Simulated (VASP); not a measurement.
# Cr (P6_3/mmc) in VASP: further runs, part 2 of 2

VASP 6.6.1.

**3. Single point, PBEsol**

File INCAR:

```
SYSTEM = Cr
PREC = Accurate
ENCUT = 520
EDIFF = 1E-6
ISMEAR = 0
SIGMA = 0.1
LREAL = .FALSE.
LASPH = .TRUE.
NELM = 60
ALGO = Normal
ISIF = 2
LWAVE = .FALSE.
LCHARG = .TRUE.
GGA = PS
LELF = .TRUE.
LVHAR = .TRUE.
NBANDS = 19
```

File KPOINTS:

```
regular mesh
0
G
  18 18 10
  0 0 0
```

File POSCAR:

```
Cr
1.0
    2.4555597072      0.0000000000      0.0000000000
   -1.2277798536      2.1265770870      0.0000000000
    0.0000000000      0.0000000000      4.3979646618
Cr
2
Direct
    0.3333333333      0.6666666667      0.2500000000
    0.6666666667      0.3333333333      0.7500000000
```

Potentials or basis: VASP PAW PBE potentials, release 64 (Cr_pv).

Command:

```bash
> cat potpaw_PBE.64/Cr_pv/POTCAR > POTCAR
> mpirun -np 1 vasp_std > vasp.out
```

It took 2.1 min on 1 thread of Intel Xeon 8259CL, shared host; peak memory 0.19 GiB.

Results (log left out):

- Free energy: -19.6555 eV
- Pressure: -0.5 GPa
- Band gap on the k mesh: zero (bands 12 and 13 overlap by 1.33 eV)

Stress tensor (GPa, compression positive):
```
-0.53  0.00  0.00
 0.00 -0.53  0.00
 0.00  0.00 -0.35
```

Levels at points of the mesh, in eV from the Fermi level:
```
           k point  band 8  band 9  band 10  band 11  band 12  band 13  band 14  band 15  band 16  band 17
(0.00, 0.00, 0.00)   -4.20   -1.28    -0.38    -0.38    -0.22    -0.03    -0.03     1.11     1.11     2.28
(0.50, 0.00, 0.00)   -3.59   -3.59    -1.01    -0.57    -0.29    -0.18     2.40     2.98     3.11     4.31
(0.00, 0.00, 0.50)   -5.72   -1.68    -1.68    -0.35    -0.35    -0.35    -0.35     1.87     1.87     1.87
(0.50, 0.00, 0.50)   -4.10   -2.60    -2.60     0.96     0.96     1.37     1.37     3.05     3.05     3.62
```

Caveat: the PAW data sets were made with another functional, which shifts forces and pressure a little; the run has no spin polarisation.

**4. Single point, PBEsol (11.83 Å³/atom)**

This run uses another cell than the first one, of 11.83 Å³/atom.

File INCAR:

```
ALGO = Normal ; EDIFF = 1E-7
ENCUT = 520 ; GGA = PS
ISIF = 2 ; ISMEAR = 0
LASPH = True ; LCHARG = False
LREAL = False ; LWAVE = False
NBANDS = 19 ; NELM = 60
PREC = Accurate ; SIGMA = 0.1
```

File KPOINTS:

```
k-points
0
Gamma
  18 18 10
```

File POSCAR:

```
Cr
1.0
    2.4776743161      0.0000000000      0.0000000000
   -1.2388371581      2.1457289000      0.0000000000
    0.0000000000      0.0000000000      4.4494007062
Cr
2
Direct
    0.3333333333      0.6666666667      0.2500000000
    0.6666666667      0.3333333333      0.7500000000
```

Command:

```bash
> cat potpaw_PBE.64/Cr_pv/POTCAR > POTCAR
> mpirun -np 1 vasp_std > vasp.out
```

Run time: 2.3 min. Hardware: 1 thread of Intel Xeon 8259CL, shared host; peak memory 0.2 GiB.

It converged, with:

| Item | Value |
| --- | --- |
| Free energy | -19.6382 eV |
| Pressure | -7.6 GPa |
| Band gap on the k mesh | zero (bands 12 and 13 overlap by 1.28 eV) |

Stress tensor (GPa, compression positive):
```
-7.63  0.00  0.00
 0.00 -7.63  0.00
 0.00  0.00 -7.45
```

Levels at points of the mesh, in eV from the Fermi level:
| k point | band 8 | band 9 | band 10 | band 11 | band 12 | band 13 | band 14 | band 15 | band 16 | band 17 |
| --- | --- | --- | --- | --- | --- | --- | --- | --- | --- | --- |
| (0.00, 0.00, 0.00) | -4.10 | -1.24 | -0.36 | -0.36 | -0.28 | -0.03 | -0.03 | 1.08 | 1.08 | 2.19 |
| (0.50, 0.00, 0.00) | -3.49 | -3.44 | -0.98 | -0.57 | -0.29 | -0.15 | 2.29 | 2.87 | 2.99 | 4.14 |
| (0.00, 0.00, 0.50) | -5.67 | -1.63 | -1.63 | -0.33 | -0.33 | -0.33 | -0.33 | 1.80 | 1.80 | 1.80 |
| (0.50, 0.00, 0.50) | -3.96 | -2.51 | -2.51 | 0.94 | 0.94 | 1.30 | 1.30 | 2.94 | 2.94 | 3.47 |

Caveat: the cell stands under tension; the PAW data sets were made with another functional, which shifts forces and pressure a little; the run has no spin polarisation. Spin polarisation is off, so any magnetic state and its effect on volume and gap are missing.

**5. Single point, PBEsol (12.17 Å³/atom)**

This run uses another cell than the first one, of 12.17 Å³/atom.

File INCAR:

```
SYSTEM = Cr
PREC     = Accurate       ! precision mode
ENCUT    = 520            ! plane-wave cutoff, eV
EDIFF    = 1E-6           ! SCF threshold, eV
ISMEAR   = 0              ! smearing method
SIGMA    = 0.1            ! smearing width, eV
LREAL    = .FALSE.        ! projectors in reciprocal space
LASPH    = .TRUE.         ! aspherical terms in the spheres
NELM     = 80             ! most SCF steps
ALGO     = Normal         ! electronic algorithm
ISIF     = 2              ! what is computed and relaxed
LWAVE    = .FALSE.        ! write WAVECAR
LCHARG   = .FALSE.        ! write CHGCAR
GGA      = PS             ! functional
NBANDS   = 19             ! bands
```

File KPOINTS:

```
Automatic mesh
0
G
  18 18 10
  0 0 0
```

File POSCAR:

```
Cr
1.0
    2.4991718030      0.0000000000      0.0000000000
   -1.2495859015      2.1643462698      0.0000000000
    0.0000000000      0.0000000000      4.5005581059
Cr
2
Direct
    0.3333333333      0.6666666667      0.2500000000
    0.6666666667      0.3333333333      0.7500000000
```

Command:

```bash
> cat potpaw_PBE.64/Cr_pv/POTCAR > POTCAR
> mpirun -np 1 vasp_std > vasp.out
```

Wall time 2.5 min (1 thread of Intel Xeon 8259CL, shared host); peak memory 0.21 GiB.

The run converged. Its results:

* Free energy: -19.5926 eV
* Pressure: -13.6 GPa
* Band gap on the k mesh: zero (bands 12 and 13 overlap by 1.22 eV)

Stress tensor (GPa, compression positive):
```
-13.71   0.00   0.00
  0.00 -13.71   0.00
  0.00   0.00 -13.52
```

Levels at points of the mesh, in eV from the Fermi level:
| k point | band 8 | band 9 | band 10 | band 11 | band 12 | band 13 | band 14 | band 15 | band 16 | band 17 |
| --- | --- | --- | --- | --- | --- | --- | --- | --- | --- | --- |
| (0.00, 0.00, 0.00) | -4.00 | -1.21 | -0.34 | -0.33 | -0.33 | -0.02 | -0.02 | 1.05 | 1.05 | 2.10 |
| (0.50, 0.00, 0.00) | -3.40 | -3.31 | -0.95 | -0.57 | -0.30 | -0.12 | 2.19 | 2.77 | 2.88 | 3.98 |
| (0.00, 0.00, 0.50) | -5.62 | -1.59 | -1.59 | -0.31 | -0.31 | -0.31 | -0.31 | 1.73 | 1.73 | 1.73 |
| (0.50, 0.00, 0.50) | -3.83 | -2.41 | -2.41 | 0.91 | 0.91 | 1.25 | 1.25 | 2.83 | 2.83 | 3.34 |

Caveat: the cell stands under tension; the PAW data sets were made with another functional, which shifts forces and pressure a little; the run has no spin polarisation.

**6. Single point, PBEsol (12.63 Å³/atom)**

This run uses another cell than the first one, of 12.63 Å³/atom.

File INCAR:

```
SYSTEM = Cr
ALGO     = Normal         ! electronic algorithm
EDIFF    = 1E-6           ! SCF threshold, eV
ENCUT    = 520            ! plane-wave cutoff, eV
GGA      = PS             ! functional
ISIF     = 2              ! what is computed and relaxed
ISMEAR   = 0              ! smearing method
LASPH    = .TRUE.         ! aspherical terms in the spheres
LCHARG   = .TRUE.         ! write CHGCAR
LELF     = .TRUE.         ! ELF
LREAL    = .FALSE.        ! projectors in reciprocal space
LVHAR    = .TRUE.       
LWAVE    = .FALSE.        ! write WAVECAR
NBANDS   = 19             ! bands
NELM     = 80             ! most SCF steps
PREC     = Accurate       ! precision mode
SIGMA    = 0.1            ! smearing width, eV
```

File KPOINTS:

```
k-points
0
G
  18 18 10
  0 0 0
```

File POSCAR:

```
Cr
1.0
    2.5268773559      0.0000000000      0.0000000000
   -1.2634386779      2.1883399824      0.0000000000
    0.0000000000      0.0000000000      4.5685364099
Cr
2
Direct
    0.3333333333      0.6666666667      0.2500000000
    0.6666666667      0.3333333333      0.7500000000
```

Potentials or basis: VASP PAW PBE potentials, release 64 (Cr_pv).

Command:

```bash
> cat potpaw_PBE.64/Cr_pv/POTCAR > POTCAR
> mpirun -np 1 vasp_std > vasp.out
```

Wall time 96 s (1 thread of Intel Xeon 8259CL, shared host); peak memory 0.21 GiB.

Results (log left out):

```
Free energy            : -19.4949 eV
Pressure               : -20.3 GPa
Band gap on the k mesh : zero (bands 12 and 13 overlap by 1.17 eV)
```

Stress tensor (GPa, compression positive):
```
-20.40   0.00   0.00
  0.00 -20.40   0.00
  0.00   0.00 -20.20
```

Levels at points of the mesh, in eV from the Fermi level:
```csv
k point,band 10,band 11,band 12,band 13,band 14,band 15
"(0.00, 0.00, 0.00)",-0.40,-0.31,-0.31,-0.02,-0.02,1.01
"(0.50, 0.00, 0.00)",-0.92,-0.56,-0.30,-0.09,2.06,2.65
"(0.00, 0.00, 0.50)",-1.54,-0.28,-0.28,-0.28,-0.28,1.64
"(0.50, 0.00, 0.50)",-2.30,0.87,0.87,1.18,1.18,2.71
```

Caveat: the cell stands under tension; the PAW data sets were made with another functional, which shifts forces and pressure a little; the run has no spin polarisation. Spin polarisation is off, so any magnetic state and its effect on volume and gap are missing.

**7. Single point, PBEsol**

This run uses another cell than the first one, of 14.07 Å³/atom.

File INCAR:

```
PREC = Accurate ; ENCUT = 520
EDIFF = 1E-7 ; ISMEAR = 0
SIGMA = 0.1 ; LREAL = F
LASPH = T ; NELM = 100
ALGO = Fast ; ISIF = 2
LWAVE = F ; LCHARG = T
GGA = PS ; LELF = T
LVHAR = T ; NBANDS = 19
```

File KPOINTS:

```
regular mesh
0
Gamma
  18 18 10
```

File POSCAR:

```
Cr
1.0
    2.7140000000      0.0000000000      0.0000000000
   -1.3570000000      2.3503929459      0.0000000000
    0.0000000000      0.0000000000      4.4100000000
Cr
2
Direct
    0.3333333333      0.6666666667      0.2500000000
    0.6666666667      0.3333333333      0.7500000000
```

Command:

```bash
> cat potpaw_PBE.64/Cr_pv/POTCAR > POTCAR
> mpirun -np 1 vasp_std > vasp.out
```

Wall time 4.1 min (1 thread of Intel Xeon 8259CL, shared host); peak memory 0.21 GiB.

The run converged. Its results:

```yaml
Free_energy: -18.8867 eV
Pressure: -34.2 GPa
Band_gap_on_the_k_mesh: zero (bands 12 and 13 overlap by 0.99 eV)
```

Stress tensor (GPa, compression positive):
```
-37.42   0.00   0.00
  0.00 -37.42   0.00
  0.00   0.00 -27.82
```

Levels at points of the mesh, in eV from the Fermi level:
| k point | band 8 | band 9 | band 10 | band 11 | band 12 | band 13 | band 14 | band 15 | band 16 | band 17 |
| --- | --- | --- | --- | --- | --- | --- | --- | --- | --- | --- |
| (0.00, 0.00, 0.00) | -3.31 | -0.31 | -0.29 | -0.29 | 0.08 | 0.08 | 0.55 | 0.55 | 0.57 | 1.80 |
| (0.50, 0.00, 0.00) | -2.84 | -2.54 | -0.93 | -0.43 | -0.35 | 0.09 | 1.96 | 2.07 | 2.13 | 3.26 |
| (0.00, 0.00, 0.50) | -4.99 | -0.83 | -0.83 | -0.35 | -0.35 | -0.35 | -0.35 | 1.45 | 1.45 | 1.45 |
| (0.50, 0.00, 0.50) | -3.16 | -1.69 | -1.69 | 0.64 | 0.64 | 0.98 | 0.98 | 2.06 | 2.06 | 2.83 |

Caveat: the stress differs along the axes, from -37 to -28 GPa; the PAW data sets were made with another functional, which shifts forces and pressure a little; the run has no spin polarisation.

**8. Summary**

```tsv
cell	gap on the mesh (eV)	pressure (GPa)
a = 2.456, b = 2.456, c = 4.398 Å, angles 90.0, 90.0, 120.0°, 2 atoms	none	-0.5
a = 2.478, b = 2.478, c = 4.449 Å, angles 90.0, 90.0, 120.0°, 2 atoms	none	-7.6
a = 2.499, b = 2.499, c = 4.501 Å, angles 90.0, 90.0, 120.0°, 2 atoms	none	-13.6
a = 2.527, b = 2.527, c = 4.569 Å, angles 90.0, 90.0, 120.0°, 2 atoms	none	-20.3
a = 2.714, b = 2.714, c = 4.410 Å, angles 90.0, 90.0, 120.0°, 2 atoms	none	-34.2
```

Alike in all rows: task single point; level PBEsol; potentials or basis VASP PAW PBE potentials, release 64 (Cr_pv); no spin polarisation; k mesh 18 × 18 × 10; cutoff (eV) 520; smearing gaussian 0.1 eV.

Caveats: the PAW data sets were made with another functional, which shifts forces and pressure a little; the run has no spin polarisation; the cell stands under tension (at least some runs); the stress differs along the axes, from -37 to -28 GPa (at least some runs).

Absolute energies hang on the potentials; compare differences alone.
